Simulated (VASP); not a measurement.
Here is a VASP 6.6.1 calculation.

File INCAR:

```
  PREC = Accurate
  ENCUT = 520
  EDIFF = 1E-6
  ISMEAR = 0
  SIGMA = 0.15
  LREAL = F
  LASPH = T
  NELM = 100
  ALGO = Normal
  ISIF = 2
  LWAVE = F
  LCHARG = F
  GGA = PE
  NBANDS = 16
```

KPOINTS

```
regular mesh
0
Gamma
  12 12 12
```

The input POSCAR:

```
CoSi2
1.0
    0.0000000000      2.6801763726      2.6801763726
    2.6801763726      0.0000000000      2.6801763726
    2.6801763726      2.6801763726      0.0000000000
Co Si
1 2
Direct
   -0.0051919909      0.0051919909     -0.0051919909
    0.2860424041      0.2139575959      0.2248524012
    0.7248524012      0.7751475988      0.7860424041
```

Potentials or basis: VASP PAW PBE potentials, release 64 (Co, Si).

The run is started by

```bash
$ cat potpaw_PBE.64/Co/POTCAR potpaw_PBE.64/Si/POTCAR > POTCAR
$ mpirun -np 1 vasp_std > vasp.out
```

(1) Predict the largest force.

(2) Estimate the pressure.

Answers

(1) 2.248 eV/Å.

(2) 4.6 GPa.

Caveat: the cell differs from its parent crystal (atoms displaced along a vibrational mode); the cell stands under pressure; the run has no spin polarisation; forces of over 1 eV/Å act on the atoms, so gaps and moduli don't describe the material at rest.

The PBE single point behind this (3 atoms in its input) needed 3.4 min of wall time on one MPI rank of Intel Xeon Platinum 8259CL (Skylake/Cascade Lake). The host was shared with other jobs, which can slow a run.
